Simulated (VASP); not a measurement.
# I in VASP: further runs

The runs below take I through single point, with PBE, r2SCAN.

Program: VASP 6.6.1. These are calculated values, not measurements. Logs are shortened: lines on timing, memory, paths and dates and some standing lists are left out, and cuts for length are marked.

## (1) The cell of the first run

The typed cell holds 1 atom: a = 4.889 Å, b = 4.920 Å, c = 4.967 Å, α = 140.52°, β = 141.96°, γ = 56.28°.

## (2) Single point, PBE (the cell strained at random)

Contents of INCAR:

```
  PREC = Accurate
  ENCUT = 520
  EDIFF = 1E-6
  ISMEAR = 0
  SIGMA = 0.1
  LREAL = False
  LASPH = True
  NELM = 60
  ALGO = Fast
  ISIF = 2
  LWAVE = False
  LCHARG = False
  GGA = PE
  NBANDS = 10
```

Contents of KPOINTS:

```
Automatic mesh
0
Gamma
  12 12 16
```

Contents of POSCAR:

```
I
1.0
   -1.6990627056      1.5469239505      4.3150134508
    1.6345788086     -1.6599413625      4.3334201001
    1.7048531981      1.6657318550     -4.3578760348
I
1
Direct
    0.0000000000      0.0000000000      0.0000000000
```

Potentials or basis: VASP PAW PBE potentials, release 64 (I).

Run with:

```console
$ cat potpaw_PBE.64/I/POTCAR > POTCAR
$ mpirun -np 1 vasp_std > vasp.out
```

OUTCAR:

```text
PREC = Accurate
   ENCUT = 520
   EDIFF = 1E-6
   ISMEAR = 0
   LREAL = False
   LASPH = True
   NELM = 60
   ISIF = 2
   GGA = PE

 ion  position               nearest neighbor table
   1  0.000  0.000  0.000-

  LATTYP: Found a triclinic cell.
 ALAT       =     4.8487748333
 B/A-ratio  =     0.6887361634
 C/A-ratio  =     0.6626306754
 COS(alpha) =     0.0036336506
 COS(beta)  =     0.3090041495
 COS(gamma) =     0.3323715158

  Lattice vectors:

 A1 = (   1.6403693011,   1.5527144430,   4.2905575161)
 A2 = (   3.3394320067,   0.0057904925,  -0.0244559347)
 A3 = (   0.0057904925,   3.2126558055,  -0.0428625840)

Analysis of symmetry for initial positions (statically):
=====================================================================
 Subroutine PRICEL returns:
 Original cell was already a primitive cell.

 Routine SETGRP: Setting up the symmetry group for a
 triclinic supercell.

 Subroutine GETGRP returns: Found  2 space group operations
 (whereof  2 operations were pure point group operations)
 out of a pool of  2 trial point group operations.

The static configuration has the point symmetry S_2 .

Analysis of symmetry for dynamics (positions and initial velocities):
=====================================================================
 Subroutine PRICEL returns:
 Original cell was already a primitive cell.

 Routine SETGRP: Setting up the symmetry group for a
 triclinic supercell.

 Subroutine GETGRP returns: Found  2 space group operations
 (whereof  2 operations were pure point group operations)
 out of a pool of  2 trial point group operations.

The dynamic configuration has the point symmetry S_2 .

 Subroutine INISYM returns: Found  2 space group operations
 (whereof  2 operations are pure point group operations),
 and found     1 'primitive' translations

----------------------------------------------------------------------------------------

                                     Primitive cell

  volume of cell :      46.3814

  direct lattice vectors                    reciprocal lattice vectors
    -1.699062706  1.546923951  4.315013451     0.000334246  0.312865612  0.119718884
     1.634578809 -1.659941362  4.333420100     0.300313617  0.001031452  0.117880534
     1.704853198  1.665731855 -4.357876035     0.298959248  0.310814036  0.006290787

  length of vectors
     4.888673528  4.919937294  4.967118941     0.334988976  0.322622307  0.431302181

  position of ions in fractional coordinates (direct lattice)
     0.000000000  0.000000000  0.000000000

  ion indices of the primitive-cell ions
   primitive index   ion index
                 1           1

----------------------------------------------------------------------------------------

 KPOINTS: Automatic mesh

Automatic generation of k-mesh.
 Grid dimensions read from file:
 generate k-points for:   12   12   16

 Generating k-lattice:

  Cartesian coordinates                     Fractional coordinates (reciprocal lattice)
     0.000027854  0.026072134  0.009976574     0.083333333 -0.000000000  0.000000000
     0.025026135  0.000085954  0.009823378     0.000000000  0.083333333  0.000000000
     0.018684953  0.019425877  0.000393174    -0.000000000 -0.000000000  0.062500000

  Length of vectors
     0.027915748  0.026885192  0.026956386

  Shift w.r.t. Gamma in fractional coordinates (k-lattice)
     0.000000000  0.000000000  0.000000000

 Subroutine IBZKPT returns following result:
 ===========================================

 Found   1156 irreducible k-points:

 Following reciprocal coordinates:
            Coordinates               Weight
  0.000000  0.000000  0.000000      1.000000
  0.083333 -0.000000 -0.000000      2.000000
  0.166667 -0.000000  0.000000      2.000000
  0.250000 -0.000000  0.000000      2.000000
  0.333333 -0.000000  0.000000      2.000000
  0.416667 -0.000000  0.000000      2.000000
[... 16 lines left out ...]
  0.250000  0.166667  0.000000      2.000000
  0.333333  0.166667  0.000000      2.000000
 [... further k-points ...]
   k-points           NKPTS =   1156   k-points in BZ     NKDIM =   1156   number of bands    NBANDS=     10
   number of dos      NEDOS =    301   number of ions     NIONS =      1
   total plane-waves  NPLWV =  57600
   dimension x,y,z NGX =    36 NGY =   40 NGZ =   40
   dimension x,y,z NGXF=    72 NGYF=   80 NGZF=   80
   ions per type =               1
   NGX,Y,Z   is equivalent  to a cutoff of  12.24, 13.52, 13.39 a.u.
   NGXF,Y,Z  is equivalent  to a cutoff of  24.48, 27.03, 26.78 a.u.
 SYSTEM =  unknown system
   PREC   = accura    normal or accurate (medium, high low for compatibility)
   ISTART =      0    job   : 0-new  1-cont  2-samecut
   ICHARG =      2    charge: 1-file 2-atom 10-const
   ISPIN  =      1    spin polarized calculation?
   LNONCOLLINEAR =      F non collinear calculations
   LSORBIT =      F    spin-orbit coupling
   LASPH  =      T    aspherical Exc in radial PAW
   ENCUT  =  520.0 eV  38.22 Ry    6.18 a.u.   9.09  9.15  9.24*2*pi/ulx,y,z
   NELM   =     60;   NELMIN=  2; NELMDL= -5     # of ELM steps
   EDIFF  = 0.1E-05   stopping-criterion for ELM
   LREAL  =      F    real-space projection
   EDIFFG = 0.1E-04   stopping-criterion for IOM
   NSW    =      0    number of steps for IOM
   IBRION =     -1    ionic relax: 0-MD 1-quasi-New 2-CG
   NFREE  =      0    steps in history (QN), initial steepest desc. (CG)
   ISIF   =      2    stress and relaxation
   ISYM   =      2    0-nonsym 1-usesym 2-fastsym
   POTIM  = 0.5000    time-step for ionic-motion
   TEBEG  =    0.0;   TEEND  =   0.0 temperature during run
   PSTRESS=    0.0 pullay stress
   NELECT =       7.0000    total number of electrons
   NUPDOWN=      -1.0000    fix difference up-down
   EMIN   =  10.00;   EMAX   =-10.00  energy-range for DOS
   EFERMI =   0.00;   METHOD = LEGACY
   ISMEAR =     0;   SIGMA  =   0.10  broadening in eV -4-tet -1-fermi 0-gaus
   EFERMI_NEDOS =   21; number of points for ismear=-14 and -15
   IALGO  =     68    algorithm
   IMIX   =      4    mixing-type and parameters
     AMIX     =   0.40;   BMIX     =  1.00
     AMIX_MAG =   1.60;   BMIX_MAG =  1.00
  volume/ion in A,a.u.               =      46.38       313.00
  Fermi-wavevector in a.u.,A,eV,Ry     =   0.871618  1.647120 10.336596  0.759718
  Thomas-Fermi vector in A             =   1.990751
   LORBIT       =      0    0 simple, 1 ext, 2 COOP (PROOUT), +10 PAW based schemes
   GGA     = PE    functional components
   LHFCALC =     F    Hartree Fock is set to
   AEXX    =    0.0000 exact exchange contribution
   IVDW    =     0    specifies the selected vdW correction
   LEPSILON=     F    determine dielectric tensor
   LRPA    =     F    only Hartree local field effects (RPA)
 non-spin polarized calculation
 RMM-DIIS sequential band-by-band and
 Gauss-broadening in eV      SIGMA  =   0.10
  energy-cutoff  :      520.00
  volume of cell :       46.38
 maximum number of plane-waves:      1266
   NGX = 19   NGY = 19   NGZ = 19

 number of electron       7.0000000 magnetization

 Free energy of the ion-electron system (eV)
  ---------------------------------------------------
  ext. energy  EPLUGINS =         0.00000000
  ---------------------------------------------------
  free energy    TOTEN  =        -1.41594006 eV

  energy without entropy =       -1.41339402  energy(sigma->0) =       -1.41466704

 E-fermi :   2.1991     XC(G=0):  -7.6031

 val. band max:        2.1987080970   @ k =  -0.0833  -0.2500   0.3750
 cond. band min:       2.2016987769   @ k =   0.4167  -0.3333   0.1875
 fundamental gap:      0.0029906800
 Fermi energy:         2.1990670570

 k-point     1 :       0.0000    0.0000    0.0000
  band No.  band energies     occupation
      1     -11.2857      2.00000
      2       0.0654      2.00000
      3       2.6771      0.00000
      4       3.3674      0.00000
      5       6.5579      0.00000
      6       9.5259      0.00000
      7      10.2765      0.00000
      8      14.2693      0.00000
      9      14.6459      0.00000
     10      15.1833      0.00000

 k-point     2 :       0.0833   -0.0000   -0.0000
  band No.  band energies     occupation
      1     -11.2131      2.00000
      2       0.0929      2.00000
      3       2.6912      0.00000
      4       2.7336      0.00000
      5       6.7430      0.00000
      6       9.6583      0.00000
      7      11.0374      0.00000
      8      13.2407      0.00000
      9      14.3747      0.00000
     10      15.0705      0.00000

 k-point     3 :       0.1667   -0.0000    0.0000
  band No.  band energies     occupation
      1     -11.0030      2.00000
      2       0.1734      2.00000
      3       1.2834      2.00000
      4       2.8902      0.00000
      5       7.2264      0.00000
      6       9.8945      0.00000
      7      11.5026      0.00000
      8      12.8935      0.00000
      9      14.6846      0.00000
     10      15.4244      0.00000

 k-point     4 :       0.2500   -0.0000    0.0000
  band No.  band energies     occupation
      1     -10.6830      2.00000
      2      -0.2339      2.00000
      3       0.3341      2.00000
      4       3.1202      0.00000
      5       7.8449      0.00000
      6      10.1006      0.00000
      7      10.3581      0.00000
      8      14.9750      0.00000
      9      15.1096      0.00000
     10      15.5571      0.00000
[... 222 lines left out ...]
 k-point    22 :       0.1667    0.1667   -0.0000
  band No.  band energies     occupation
      1     -10.7649      2.00000
      2       0.0925      2.00000
      3       1.1727      2.00000
      4       1.4769      2.00000
      5       8.1436      0.00000
      6      11.5798      0.00000
      7      12.0757      0.00000
      8      12.2474      0.00000
      9      12.8874      0.00000
     10      14.7449      0.00000

 k-point    23 :       0.2500    0.1667    0.0000
  band No.  band energies     occupation
      1     -10.4441      2.00000
      2      -0.0737      2.00000
      3       0.2951      2.00000
      4       1.4341      2.00000
      5       8.6094      0.00000
      6      11.0147      0.00000
      7      11.6743      0.00000
      8      12.7578      0.00000
      9      13.2083      0.00000
     10      15.5837      0.00000

 k-point    24 :       0.3333    0.1667    0.0000
  band No.  band energies     occupation
      1     -10.0757      2.00000
      2      -1.3147      2.00000
      3       0.4773      2.00000
      4       1.7249      2.00000
      5       8.4134      0.00000
      6      10.6845      0.00000
      7      11.5378      0.00000
      8      13.2441      0.00000
      9      13.5532      0.00000
     10      15.7071      0.00000

 [... further k-points ...]

------------------------ aborting loop because EDIFF is reached ----------------------------------------

  FORCE on cell =-STRESS in cart. coord.  units (eV):
  Direction    XX          YY          ZZ          XY          YZ          ZX
  --------------------------------------------------------------------------------------
  -------------------------------------------------------------------------------------
  Total       -0.2700023     -0.3492106      0.0428915     -0.0016757      0.0124782      0.0061009
  in kB       -9.3268390    -12.0629731      1.4816261     -0.0578841      0.4310409      0.2107468
  external PRESSURE =      -6.6360620 kB  Pullay stress =       0.0000000 kB

 VOLUME and BASIS-vectors are now :
 -----------------------------------------------------------------------------
  energy-cutoff  :      520.00
  volume of cell :       46.38
      direct lattice vectors                 reciprocal lattice vectors
    -1.699062706  1.546923951  4.315013451     0.000334246  0.312865612  0.119718884
     1.634578809 -1.659941362  4.333420100     0.300313617  0.001031452  0.117880534
     1.704853198  1.665731855 -4.357876035     0.298959248  0.310814036  0.006290787

 POSITION                                       TOTAL-FORCE (eV/Angst)
 -----------------------------------------------------------------------------------
      0.00000      0.00000      0.00000         0.000000      0.000000      0.000000
 -----------------------------------------------------------------------------------
    total drift:                                0.000000      0.000000     -0.000000

  FREE ENERGIE OF THE ION-ELECTRON SYSTEM (eV)
  ---------------------------------------------------
  free  energy   TOTEN  =        -1.4159400581 eV

  energy  without entropy=       -1.4133940247  energy(sigma->0) =       -1.41466704
```

Run time: 23 min. Hardware: 1 thread of Oxide Virtual Turin-like, shared host; peak memory 0.6 GiB.

What came out:

- Free energy: -1.4159 eV
- Pressure: -0.7 GPa
- Band gap on the k mesh: zero (an odd number of electrons rules out a gap without spin polarisation)

Levels at points of the mesh, in eV from the Fermi level:
```
           k point  band 1  band 2  band 3  band 4  band 5  band 6  band 7  band 8  band 9
(0.00, 0.00, 0.00)  -13.48   -2.13    0.48    1.17    4.36    7.33    8.08   12.07   12.45
(0.50, 0.00, 0.00)  -12.06   -4.92   -1.50    1.45    5.04    9.24    9.99   11.17   11.19
(0.00, 0.50, 0.00)  -12.39   -4.67   -1.73    1.90    4.98    9.39    9.93   10.92   12.15
(0.50, 0.50, 0.00)  -11.02   -3.94   -3.37   -0.49    4.24    6.65    9.28   10.39   11.15
(0.00, 0.00, 0.50)  -11.02   -3.94   -3.37   -0.49    4.25    6.67    9.20   10.35   11.16
(0.50, 0.00, 0.50)  -12.39   -4.68   -1.66    1.90    5.09    9.41    9.75   10.61   12.16
(0.00, 0.50, 0.50)  -12.07   -4.94   -1.39    1.46    5.24    9.28    9.66   10.60   11.21
(0.50, 0.50, 0.50)  -13.38   -3.41    0.38    1.08    6.95    7.64    9.16   12.25   14.07
```

Caveat: the cell differs from its parent crystal (the cell strained at random); spin-orbit coupling is left out, which moves the levels of the heavy elements; an odd number of electrons without spin polarisation forces a metal; a magnetic or distorted state may lie lower.

## (3) Single point, r2SCAN (strained)

Contents of POSCAR:

```
I
1.0
   -1.6785634877      1.6785634877      4.1700439662
    1.6785634877     -1.6785634877      4.1700439662
    1.6785634877      1.6785634877     -4.1700439662
I
1
Direct
    0.0000000000      0.0000000000      0.0000000000
```

Contents of INCAR.step1:

```
  ALGO = Normal
  EDIFF = 1E-4
  ENCUT = 520
  GGA = PE
  ISMEAR = 0
  LASPH = T
  LCHARG = F
  LREAL = F
  LWAVE = T
  NBANDS = 10
  NELM = 100
  PREC = Accurate
  SIGMA = 0.1
```

Contents of INCAR.step2:

```
  ALGO = Normal
  EDIFF = 1E-6
  ENCUT = 520
  ISIF = 2
  ISMEAR = 0
  ISTART = 1
  LASPH = T
  LCHARG = F
  LMIXTAU = T
  LREAL = F
  LWAVE = F
  METAGGA = R2SCAN
  NBANDS = 10
  NELM = 100
  PREC = Accurate
  SIGMA = 0.1
```

Contents of KPOINTS:

```
k-points
0
Gamma
  18 18 18
```

Potentials or basis: VASP PAW PBE potentials, release 64 (I).

Run with:

```console
$ cat potpaw_PBE.64/I/POTCAR > POTCAR
$ cp INCAR.step1 INCAR
$ mpirun -np 1 vasp_std > vasp.out
$ cp INCAR.step2 INCAR
$ mpirun -np 1 vasp_std > vasp.out
```

OUTCAR:

```text
EDIFF = 1E-6
   ENCUT = 520
   ISIF = 2
   ISMEAR = 0
   ISTART = 1
   LASPH = T
   LREAL = F
   METAGGA = R2SCAN
   NELM = 100
   PREC = Accurate

 ion  position               nearest neighbor table
   1  0.000  0.000  0.000-

  LATTYP: Found a body centered tetragonal cell.
 ALAT       =     3.3571269754
 C/A-ratio  =     2.4842932643

  Lattice vectors:

 A1 = (  -1.6785634877,   1.6785634877,   4.1700439662)
 A2 = (   1.6785634877,  -1.6785634877,   4.1700439662)
[... 492 lines left out ...]

 [... further k-points ...]

------------------------ aborting loop because EDIFF is reached ----------------------------------------

  FORCE on cell =-STRESS in cart. coord.  units (eV):
  Direction    XX          YY          ZZ          XY          YZ          ZX
  --------------------------------------------------------------------------------------
  -------------------------------------------------------------------------------------
  Total       -0.9709138     -0.9709138     -0.1325567      0.0000000      0.0000000      0.0000000
  in kB      -33.0990171    -33.0990171     -4.5189360      0.0000000      0.0000000      0.0000000
  external PRESSURE =     -23.5723234 kB  Pullay stress =       0.0000000 kB

 VOLUME and BASIS-vectors are now :
 -----------------------------------------------------------------------------
  energy-cutoff  :      520.00
  volume of cell :       47.00
      direct lattice vectors                 reciprocal lattice vectors
    -1.678563488  1.678563488  4.170043966     0.000000000  0.297873750  0.119902813
     1.678563488 -1.678563488  4.170043966     0.297873750  0.000000000  0.119902813
     1.678563488  1.678563488 -4.170043966     0.297873750  0.297873750  0.000000000

 POSITION                                       TOTAL-FORCE (eV/Angst)
 -----------------------------------------------------------------------------------
      0.00000      0.00000      0.00000         0.000000      0.000000      0.000000
 -----------------------------------------------------------------------------------
    total drift:                               -0.000000      0.000000     -0.000000

  FREE ENERGIE OF THE ION-ELECTRON SYSTEM (eV)
  ---------------------------------------------------
  free  energy   TOTEN  =       -24.3688400856 eV

  energy  without entropy=      -24.3651055148  energy(sigma->0) =      -24.36697280
```

OSZICAR.step1:

```text
N       E                     dE             d eps       ncg     rms          rms(c)
DAV:   1     0.215342836958E+02    0.21534E+02   -0.23349E+03  9600   0.480E+02
DAV:   2    -0.346281207922E+00   -0.21881E+02   -0.21240E+02 12244   0.821E+01
DAV:   3    -0.140270971748E+01   -0.10564E+01   -0.10485E+01 11874   0.186E+01
DAV:   4    -0.141448720684E+01   -0.11777E-01   -0.11775E-01 12196   0.241E+00
DAV:   5    -0.141467937035E+01   -0.19216E-03   -0.19216E-03 12170   0.286E-01    0.367E+00
DAV:   6    -0.139057172922E+01    0.24108E-01   -0.19583E-02 10768   0.651E-01    0.228E+00
DAV:   7    -0.138081110231E+01    0.97606E-02   -0.40197E-02 10534   0.953E-01    0.170E-01
DAV:   8    -0.138082912941E+01   -0.18027E-04   -0.15367E-03 10618   0.242E-01    0.232E-02
DAV:   9    -0.138083159200E+01   -0.24626E-05   -0.19813E-05  7336   0.339E-02
   1 F= -.13808316E+01 E0= -.13788834E+01  d E =-.389644E-02
```

Run time: 34 min. Hardware: 1 thread of Oxide Virtual Turin-like, shared host; peak memory 0.34 GiB.

What came out:

| Quantity | Value |
| --- | --- |
| Free energy | -24.3688 eV |
| Pressure | -2.4 GPa |
| Band gap on the k mesh | zero (an odd number of electrons rules out a gap without spin polarisation) |

Stress tensor (GPa, compression positive):
```
-3.31  0.00  0.00
 0.00 -3.31  0.00
 0.00  0.00 -0.45
```

Caveat: the cell differs from its parent crystal (strained); the PAW data sets were made with another functional, which shifts forces and pressure a little; spin-orbit coupling is left out, which moves the levels of the heavy elements; an odd number of electrons without spin polarisation forces a metal; a magnetic or distorted state may lie lower.
